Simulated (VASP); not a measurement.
HfN: relaxation of cell and atoms with PBE

Crystal: HfN.

```
CELL_PARAMETERS angstrom
0.00000 2.25600 2.25600
2.25600 0.00000 2.25600
2.25600 2.25600 0.00000
ATOMIC_POSITIONS crystal
Hf 0.00000 0.00000 0.00000
N 0.50000 0.50000 0.50000
```

```
Program                : VASP 6.6.1
Task                   : relaxation of cell and atoms
Functional             : PBE
Potentials or basis    : VASP PAW PBE potentials, release 64 (Hf_pv, N)
Cutoff                 : 600 eV
k mesh                 : 16 × 16 × 16
Occupations            : gaussian, width 0.3 eV
Spin                   : no spin polarisation
Dipole correction      : no
Further INCAR settings : ALGO = Normal; EDIFF = 1e-07; IBRION = 2; EDIFFG = -0.002; NSW = 100; ISIF = 3
```

- Relaxed volume: 11.66 Å³/atom
- Relaxed cell: a = 3.206 Å, b = 3.206 Å, c = 3.206 Å, α = 60.00°, β = 60.00°, γ = 60.00°
- Space group after relaxing (to 0.1 Å): Fm-3m (No. 225)
- Energy gained by relaxing: 2.2 meV/atom
- Ionic steps: 3
- Pressure after relaxing: 0.0 GPa
- Band gap on the k mesh: zero (an odd number of electrons rules out a gap without spin polarisation)

Step by step:
```csv
step,energy change (eV),largest force (eV/Å),pressure (GPa),volume (Å³)
1,0.0000,0.0000,4.14,22.96
2,0.0105,0.0000,-7.06,23.97
3,-0.0044,0.0000,-0.02,23.31
```

Final structure:
```
Hf N
1.0
     0.00000    2.26728    2.26728
     2.26728    0.00000    2.26728
     2.26728    2.26728    0.00000
Hf N
1 1
Direct
  0.00000 0.00000 0.00000
  0.50000 0.50000 0.50000
```

Levels at points of the mesh, in eV from the Fermi level:
| k point | band 5 | band 6 | band 7 | band 8 | band 9 | band 10 | band 11 |
| --- | --- | --- | --- | --- | --- | --- | --- |
| (0.00, 0.00, 0.00) | -3.02 | -3.02 | -3.02 | -0.35 | -0.35 | -0.35 | 1.68 |
| (0.50, 0.00, 0.00) | -8.83 | -6.14 | -6.14 | 3.22 | 3.64 | 3.64 | 4.36 |
| (0.50, 0.50, 0.00) | -5.42 | -3.77 | -3.70 | -3.70 | 4.03 | 5.43 | 5.45 |

It took 3.1 min on 1 thread of Intel Xeon 8481C, on a shared host, peak memory 0.2 GiB.

Caveat: so wide a smearing shifts energies and pressures; spin-orbit coupling is left out, which moves the levels of the heavy elements; an odd number of electrons without spin polarisation forces a metal; a magnetic or distorted state may lie lower. Zero-point motion and thermal expansion aren't in these numbers.
